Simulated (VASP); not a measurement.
Crystal: CoPtO2.

```xyz
4
Lattice="1.4123 0.8154 5.9394 -1.4123 0.8154 5.9394 0.0000 -1.6307 5.9394" Properties=species:S:1:pos:R:3 pbc="T T T"
Co    0.0000    0.0000    8.9091
Pt    0.0000    0.0000    0.0000
O     0.0000    0.0000   15.8182
O     0.0000    0.0000    2.0000
```

| Property | Result |
| --- | --- |
| Program | VASP 6.6.1 |
| Task | relaxation of cell and atoms |
| Functional | PBE |
| Potentials or basis | VASP PAW PBE potentials, release 64 (Co, Pt, O) |
| Cutoff | 600 eV |
| k mesh | 18 × 18 × 18 |
| Occupations | gaussian, width 0.1 eV |
| Spin | no spin polarisation |

At the start: pressure 5.9 GPa; volume 10.26 Å³/atom.

Task: Where does the relaxation end?

Result: Over 12 steps the energy falls by 4.5 meV/atom and the volume is 10.51 Å³/atom (+2.5 %); space group R-3m (No. 166, to 0.1 Å) before and after.

Step by step:
| step | energy change (eV) | largest force (eV/Å) | pressure (GPa) | volume (Å³) |
| --- | --- | --- | --- | --- |
| 1 | 0.0000 | 0.0936 | 5.93 | 41.04 |
| 2 | 0.0130 | 0.1205 | -6.96 | 43.33 |
| 3 | -0.0174 | 0.0046 | -0.02 | 42.00 |
| 4 | -0.0181 | 0.0621 | 0.04 | 42.03 |
| 5 | -0.0181 | 0.0540 | 0.04 | 42.03 |
| 6 | -0.0182 | 0.0022 | 0.02 | 42.04 |
| 7 | -0.0182 | 0.0008 | 0.06 | 42.05 |
| 8 | -0.0182 | 0.0040 | -0.06 | 42.05 |
| 9 | -0.0182 | 0.0009 | -0.13 | 42.05 |
| 10 | -0.0182 | 0.0137 | 0.22 | 42.00 |
| 11 | -0.0182 | 0.0034 | 0.09 | 42.04 |
| 12 | -0.0182 | 0.0017 | -0.02 | 42.04 |

Final structure:
```xyz
4
Lattice="1.4264 0.8235 5.9653 -1.4264 0.8235 5.9653 0.0000 -1.6470 5.9653" Properties=species:S:1:pos:R:3 pbc="T T T"
Co    0.0000    0.0000    8.9479
Pt    0.0000    0.0000    0.0000
O     0.0000    0.0000   15.8865
O     0.0000    0.0000    2.0093
```

Caveat: an odd number of electrons without spin polarisation forces a metal; a magnetic or distorted state may lie lower; the run has no spin polarisation.

Cost: the PBE cell relaxation behind this (4 atoms in its input) needed 2.5 h of wall time on one MPI rank of Intel Xeon Platinum 8488C (Sapphire Rapids). Command: `mpirun -np 1 vasp_std > vasp.out`. The host was shared with other jobs, which can slow a run.
